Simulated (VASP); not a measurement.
# Cd16S15I (a cell with a defect) in VASP: electric field gradients with PBE

Aim: the electric field gradients of Cd16S15I (a cell with a defect) with PBE.

All numbers are computed with VASP 6.6.1; they aren't measurements. Logs are shortened: lines on timing, memory, paths and dates and some standing lists are left out, and cuts for length are marked.

**1. The cell of the first run**

The cell holds a defect, 32 atoms: a = 8.338 Å, b = 8.338 Å, c = 13.559 Å, α = 90.00°, β = 90.00°, γ = 120.00°.

**2. Electric field gradients, PBE**

INCAR reads:

```
ALGO = Normal ; EDIFF = 1E-8
ENCUT = 520 ; GGA = PE
ISIF = 2 ; ISMEAR = -1
LASPH = True ; LCHARG = False
LEFG = True ; LREAL = Auto
LWAVE = False ; NBANDS = 166
NELECT = 288.0 ; NELM = 100
PREC = Accurate ; SIGMA = 0.01
```

KPOINTS reads:

```
k-points
0
Gamma
  3 3 2
```

POSCAR reads:

```
Cd16S15I
1.0
    8.3376761990      0.0000000000      0.0000000000
   -4.1688380995      7.2206393969      0.0000000000
    0.0000000000      0.0000000000     13.5592348200
Cd I S
16 1 15
Direct
    0.3333333333      0.1666666667      0.2501121850
    0.3333333333      0.1666666667      0.7501121850
    0.3333333333      0.6666666667      0.2501121850
    0.3333333333      0.6666666667      0.7501121850
    0.8333333333      0.1666666667      0.2501121850
    0.8333333333      0.1666666667      0.7501121850
    0.8333333333      0.6666666667      0.2501121850
    0.8333333333      0.6666666667      0.7501121850
    0.1666666667      0.3333333333      0.0001121850
    0.1666666667      0.3333333333      0.5001121850
    0.1666666667      0.8333333333      0.0001121850
    0.1666666667      0.8333333333      0.5001121850
    0.6666666667      0.3333333333      0.0001121850
    0.6666666667      0.3333333333      0.5001121850
    0.6666666667      0.8333333333      0.0001121850
    0.6666666667      0.8333333333      0.5001121850
    0.3333333333      0.1666666667      0.4383878150
    0.3333333333      0.1666666667      0.9383878150
    0.3333333333      0.6666666667      0.4383878150
    0.3333333333      0.6666666667      0.9383878150
    0.8333333333      0.1666666667      0.4383878150
    0.8333333333      0.1666666667      0.9383878150
    0.8333333333      0.6666666667      0.4383878150
    0.8333333333      0.6666666667      0.9383878150
    0.1666666667      0.3333333333      0.1883878150
    0.1666666667      0.3333333333      0.6883878150
    0.1666666667      0.8333333333      0.1883878150
    0.1666666667      0.8333333333      0.6883878150
    0.6666666667      0.3333333333      0.1883878150
    0.6666666667      0.3333333333      0.6883878150
    0.6666666667      0.8333333333      0.1883878150
    0.6666666667      0.8333333333      0.6883878150
```

Potentials or basis: VASP PAW PBE potentials, release 64 (Cd, I, S).

Run with:

```bash
> cat potpaw_PBE.64/Cd/POTCAR potpaw_PBE.64/I/POTCAR potpaw_PBE.64/S/POTCAR > POTCAR
> mpirun -np 1 vasp_std > vasp.out
```

OUTCAR:

```text
EDIFF = 1E-8
   ENCUT = 520
   GGA = PE
   ISIF = 2
   ISMEAR = -1
   LASPH = True
   LREAL = Auto
   NELECT = 288.0
   NELM = 100
   PREC = Accurate

 ion  position               nearest neighbor table
   1  0.333  0.167  0.250-  25 2.55  29 2.55  27 2.55  17 2.55
   2  0.333  0.167  0.750-  26 2.55  30 2.55  28 2.55  18 2.55
   3  0.333  0.667  0.250-  27 2.55  31 2.55  25 2.55  19 2.55
   4  0.333  0.667  0.750-  28 2.55  32 2.55  26 2.55  20 2.55
   5  0.833  0.167  0.250-  29 2.55  25 2.55  31 2.55  21 2.55
   6  0.833  0.167  0.750-  30 2.55  26 2.55  32 2.55  22 2.55
[... 24 lines left out ...]
  31  0.667  0.833  0.188-   7 2.55   3 2.55   5 2.55  15 2.55
  32  0.667  0.833  0.688-   8 2.55   4 2.55   6 2.55  16 2.55

  LATTYP: Found a hexagonal cell.
 ALAT       =     8.3376761990
 C/A-ratio  =     1.6262606626

  Lattice vectors:

 A1 = (   8.3376761990,   0.0000000000,   0.0000000000)
 A2 = (  -4.1688380995,   7.2206393969,   0.0000000000)
 A3 = (   0.0000000000,   0.0000000000,  13.5592348200)

Analysis of symmetry for initial positions (statically):
=====================================================================
 Subroutine PRICEL returns:
 Original cell was already a primitive cell.

 Routine SETGRP: Setting up the symmetry group for a
 hexagonal supercell.

 Subroutine GETGRP returns: Found  6 space group operations
 (whereof  2 operations were pure point group operations)
 out of a pool of 24 trial point group operations.

The static configuration has the point symmetry C_1h.
 The point group associated with its full space group is C_3v.

Analysis of symmetry for dynamics (positions and initial velocities):
=====================================================================
 Subroutine PRICEL returns:
 Original cell was already a primitive cell.

 Routine SETGRP: Setting up the symmetry group for a
 hexagonal supercell.

 Subroutine GETGRP returns: Found  6 space group operations
 (whereof  2 operations were pure point group operations)
 out of a pool of 24 trial point group operations.

The dynamic configuration has the point symmetry C_1h.
 The point group associated with its full space group is C_3v.

 Subroutine INISYM returns: Found  6 space group operations
 (whereof  2 operations are pure point group operations),
 and found     1 'primitive' translations

----------------------------------------------------------------------------------------

                                     Primitive cell

  volume of cell :     816.3114

  direct lattice vectors                    reciprocal lattice vectors
     8.337676199  0.000000000  0.000000000     0.119937495  0.069245945  0.000000000
    -4.168838100  7.220639397  0.000000000     0.000000000  0.138491890  0.000000000
     0.000000000  0.000000000 13.559234820     0.000000000  0.000000000  0.073750474

  length of vectors
     8.337676199  8.337676199 13.559234820     0.138491890  0.138491890  0.073750474

  position of ions in fractional coordinates (direct lattice)
     0.333333333  0.166666667  0.250112185
     0.333333333  0.166666667  0.750112185
     0.333333333  0.666666667  0.250112185
     0.333333333  0.666666667  0.750112185
     0.833333333  0.166666667  0.250112185
     0.833333333  0.166666667  0.750112185
[... 24 lines left out ...]
     0.666666667  0.833333333  0.188387815
     0.666666667  0.833333333  0.688387815

  ion indices of the primitive-cell ions
   primitive index   ion index
                 1           1
                 2           2
                 3           3
                 4           4
                 5           5
                 6           6
[... 24 lines left out ...]
                31          31
                32          32

----------------------------------------------------------------------------------------

[... 53 lines left out ...]
   NSW    =      0    number of steps for IOM
   IBRION =     -1    ionic relax: 0-MD 1-quasi-New 2-CG
   NFREE  =      0    steps in history (QN), initial steepest desc. (CG)
   ISIF   =      2    stress and relaxation
   ISYM   =      2    0-nonsym 1-usesym 2-fastsym
   POTIM  = 0.5000    time-step for ionic-motion
   TEBEG  =    0.0;   TEEND  =   0.0 temperature during run
   PSTRESS=    0.0 pullay stress
   NELECT =     288.0000    total number of electrons
   NUPDOWN=      -1.0000    fix difference up-down
   EMIN   =  10.00;   EMAX   =-10.00  energy-range for DOS
   EFERMI =   0.00;   METHOD = LEGACY
   ISMEAR =    -1;   SIGMA  =   0.01  broadening in eV -4-tet -1-fermi 0-gaus
   EFERMI_NEDOS =   21; number of points for ismear=-14 and -15
   IALGO  =     38    algorithm
   IMIX   =      4    mixing-type and parameters
     AMIX     =   0.40;   BMIX     =  1.00
     AMIX_MAG =   1.60;   BMIX_MAG =  1.00
  volume/ion in A,a.u.               =      25.51       172.15
  Fermi-wavevector in a.u.,A,eV,Ry     =   1.156788  2.186012 18.206746  1.338158
  Thomas-Fermi vector in A             =   2.293405
   LORBIT       =      0    0 simple, 1 ext, 2 COOP (PROOUT), +10 PAW based schemes
   GGA     = PE    functional components
   LHFCALC =     F    Hartree Fock is set to
   AEXX    =    0.0000 exact exchange contribution
   IVDW    =     0    specifies the selected vdW correction
   LEPSILON=     F    determine dielectric tensor
   LRPA    =     F    only Hartree local field effects (RPA)
 non-spin polarized calculation
  energy-cutoff  :      520.00
  volume of cell :      816.31
 maximum number of plane-waves:     22010
 NGX is ok and might be reduce to    64
   NGX = 31   NGY = 31   NGZ = 51

 number of electron     288.0000035 magnetization

 Free energy of the ion-electron system (eV)
  ---------------------------------------------------
  ext. energy  EPLUGINS =         0.00000000
  ---------------------------------------------------
  free energy    TOTEN  =       -95.49023799 eV

  energy without entropy =      -95.49023799  energy(sigma->0) =      -95.49023799

 E-fermi :   1.7015     XC(G=0):  -9.0430

 val. band max:        1.4373440243   @ k =   0.0000   0.0000   0.0000
 cond. band min:       2.4687104490   @ k =   0.0000   0.0000   0.0000
 fundamental gap:      1.0313664247
 Fermi energy:         1.7015281031

 k-point     1 :       0.0000    0.0000    0.0000
  band No.  band energies     occupation
      1     -13.6932      2.00000
      2     -10.9315      2.00000
      3     -10.6988      2.00000
      4     -10.6988      2.00000
      5     -10.6547      2.00000
      6     -10.6380      2.00000
[... 943 lines left out ...]
    155       5.9229      0.00000
    156       5.9321      0.00000
 [bands above 156 left out]

------------------------ aborting loop because EDIFF is reached ----------------------------------------

  FORCE on cell =-STRESS in cart. coord.  units (eV):
  Direction    XX          YY          ZZ          XY          YZ          ZX
  --------------------------------------------------------------------------------------
  -------------------------------------------------------------------------------------
  Total        8.8869974      8.8869974      8.8507117     -0.0000000     -0.0000000      0.0000000
  in kB       17.4425418     17.4425418     17.3713238     -0.0000000     -0.0000000      0.0000000
  external PRESSURE =      17.4188025 kB  Pullay stress =       0.0000000 kB

 VOLUME and BASIS-vectors are now :
 -----------------------------------------------------------------------------
  energy-cutoff  :      520.00
  volume of cell :      816.31
      direct lattice vectors                 reciprocal lattice vectors
     8.337676199  0.000000000  0.000000000     0.119937495  0.069245945  0.000000000
    -4.168838100  7.220639397  0.000000000     0.000000000  0.138491890  0.000000000
     0.000000000  0.000000000 13.559234820     0.000000000  0.000000000  0.073750474

 POSITION                                       TOTAL-FORCE (eV/Angst)
 -----------------------------------------------------------------------------------
      2.08442      1.20344      3.39133         0.000000     -0.000000     -3.035529
      2.08442      1.20344     10.17095         0.000000     -0.000000      0.247166
     -0.00000      4.81376      3.39133         0.053307      0.030777     -0.205231
     -0.00000      4.81376     10.17095         0.077166      0.044552      0.123231
      6.25326      1.20344      3.39133         0.000000     -0.061554     -0.205231
      6.25326      1.20344     10.17095         0.000000     -0.089103      0.123231
[... 24 lines left out ...]
      2.08442      6.01720      2.55439         0.000000     -0.000000      0.141953
      2.08442      6.01720      9.33401         0.000000     -0.000000     -0.130561
 -----------------------------------------------------------------------------------
    total drift:                               -0.000006      0.000002     -0.069821

  FREE ENERGIE OF THE ION-ELECTRON SYSTEM (eV)
  ---------------------------------------------------
  free  energy   TOTEN  =       -95.4902379901 eV

  energy  without entropy=      -95.4902379901  energy(sigma->0) =      -95.49023799

 Electric field gradients (V/A^2)
---------------------------------------------------------------------
 ion       V_xx      V_yy      V_zz      V_xy      V_xz      V_yz
---------------------------------------------------------------------
   1      -8.867    -8.866    17.733     0.001    -0.000     0.000
   2       1.974     1.975    -3.950     0.001     0.000    -0.000
   3      -6.233    -4.771    11.004    -1.265     2.047     1.182
   4       0.536     2.946    -3.481    -2.086     1.512     0.873
   5      -4.041    -6.963    11.004     0.001    -0.000    -2.363
   6       4.150    -0.668    -3.481     0.001     0.000    -1.746
[... 24 lines left out ...]
  31       1.628     1.629    -3.257     0.000     0.000    -0.000
  32      -2.588    -2.588     5.176     0.000     0.000    -0.000
---------------------------------------------------------------------

 Electric field gradients after diagonalization (V/A^2)
 (convention: |V_zz| > |V_xx| > |V_yy|)
----------------------------------------------------------------------
 ion       V_xx      V_yy      V_zz     asymmetry (V_yy - V_xx)/ V_zz
----------------------------------------------------------------------
   1      -8.867    -8.866    17.733       0.000
   2       1.976     1.974    -3.950       0.000
   3      -7.269    -4.041    11.310       0.285
   4       4.150     0.167    -4.317       0.923
   5      -7.269    -4.041    11.310       0.285
   6       4.150     0.167    -4.317       0.923
[... 24 lines left out ...]
  31       1.629     1.628    -3.257       0.000
  32      -2.589    -2.588     5.176       0.000
----------------------------------------------------------------------

           NMR quadrupolar parameters

 Cq : quadrupolar parameter    Cq=e*Q*V_zz/h
 eta: asymmetry parameters     (V_yy - V_xx)/ V_zz
 Q  : nuclear electric quadrupole moment in mb (millibarn)
----------------------------------------------------------------------
 ion       Cq(MHz)       eta       Q (mb)
----------------------------------------------------------------------
   1       0.043       0.000       1.000
   2      -0.010       0.000       1.000
   3       0.027       0.285       1.000
   4      -0.010       0.923       1.000
   5       0.027       0.285       1.000
   6      -0.010       0.923       1.000
[... 24 lines left out ...]
  31      -0.008       0.000       1.000
  32       0.013       0.000       1.000
----------------------------------------------------------------------
```

Run time: 35 min. Hardware: 1 thread of Intel Xeon Platinum 8259CL at 2.50GHz (Skylake/Cascade Lake), shared host; peak memory 1.2 GiB.

Results:

```
Free energy   : -95.4902 eV
Largest force : 3.036 eV/Å
```

Forces on the atoms (eV/Å):
```
Cd   0.000  0.000 -3.036
Cd   0.000  0.000  0.247
Cd   0.053  0.031 -0.205
Cd   0.077  0.045  0.123
Cd   0.000 -0.062 -0.205
Cd   0.000 -0.089  0.123
Cd  -0.053  0.031 -0.205
Cd  -0.077  0.045  0.123
Cd   0.006 -0.004 -0.173
Cd  -2.394  1.382  1.155
Cd   0.000  0.007 -0.173
Cd   0.000 -2.764  1.155
Cd  -0.006 -0.004 -0.173
Cd   2.394  1.382  1.155
Cd   0.000  0.000 -0.096
Cd   0.000  0.000  0.250
I    0.000  0.000 -0.017
S    0.000  0.000 -0.014
S   -0.026 -0.015  0.014
S   -0.023 -0.013 -0.004
S    0.000  0.030  0.014
S    0.000  0.027 -0.004
S    0.026 -0.015  0.014
S    0.023 -0.013 -0.004
S    0.083 -0.048  0.248
S    0.059 -0.034 -0.272
S    0.000  0.096  0.248
S    0.000  0.069 -0.272
S   -0.083 -0.048  0.248
S   -0.059 -0.034 -0.272
S    0.000  0.000  0.142
S    0.000  0.000 -0.131
```

Levels at points of the mesh, in eV from the Fermi level:
```tsv
k point	band 142	band 143	band 144	band 145	band 146	band 147
(0.00, 0.00, 0.00)	-0.42	-0.26	-0.26	0.77	1.96	2.48
(0.00, 0.00, 0.50)	-0.58	-0.29	-0.29	1.49	1.78	2.15
```

Electric field gradients, principal values (V/Å²):
| atom | least | middle | greatest (by size) |
| --- | --- | --- | --- |
| 1 Cd | -8.866 | -8.867 | 17.733 |
| 2 Cd | 1.974 | 1.976 | -3.950 |
| 3 Cd | -4.041 | -7.269 | 11.310 |
| 4 Cd | 0.167 | 4.150 | -4.317 |
| 5 Cd | -4.041 | -7.269 | 11.310 |
| 6 Cd | 0.167 | 4.150 | -4.317 |
| 7 Cd | -4.040 | -7.270 | 11.310 |
| 8 Cd | 0.166 | 4.151 | -4.317 |
| 9 Cd | -6.207 | -6.603 | 12.810 |
| 10 Cd | 1.845 | 7.357 | -9.203 |
| 11 Cd | -6.206 | -6.605 | 12.810 |
| 12 Cd | 1.844 | 7.359 | -9.203 |
| 13 Cd | -6.206 | -6.605 | 12.810 |
| 14 Cd | 1.844 | 7.359 | -9.203 |
| 15 Cd | -3.821 | -3.822 | 7.643 |
| 16 Cd | 3.957 | 3.959 | -7.916 |
| 17 I | 11.373 | 11.373 | -22.746 |
| 18 S | -2.955 | -2.956 | 5.910 |
| 19 S | -4.330 | -15.647 | 19.978 |
| 20 S | -2.191 | -3.500 | 5.691 |
| 21 S | -4.330 | -15.647 | 19.978 |
| 22 S | -2.191 | -3.500 | 5.691 |
| 23 S | -4.331 | -15.647 | 19.978 |
| 24 S | -2.190 | -3.501 | 5.691 |
| 25 S | -4.972 | -7.880 | 12.852 |
| 26 S | -6.463 | -11.153 | 17.616 |
| 27 S | -4.972 | -7.880 | 12.853 |
| 28 S | -6.463 | -11.153 | 17.616 |
| 29 S | -4.972 | -7.880 | 12.853 |
| 30 S | -6.463 | -11.153 | 17.616 |
| 31 S | 1.628 | 1.629 | -3.257 |
| 32 S | -2.588 | -2.589 | 5.176 |

Caveat: the cell carries a net charge on a neutralising background, which shifts energy and pressure; the cell is charged against a uniform background, so pressure and absolute levels hang on convention; without QUAD_EFG the Cq values of the log hold for a quadrupole moment of 1 mb, not for the nuclei; spin-orbit coupling is left out, which moves the levels of the heavy elements.
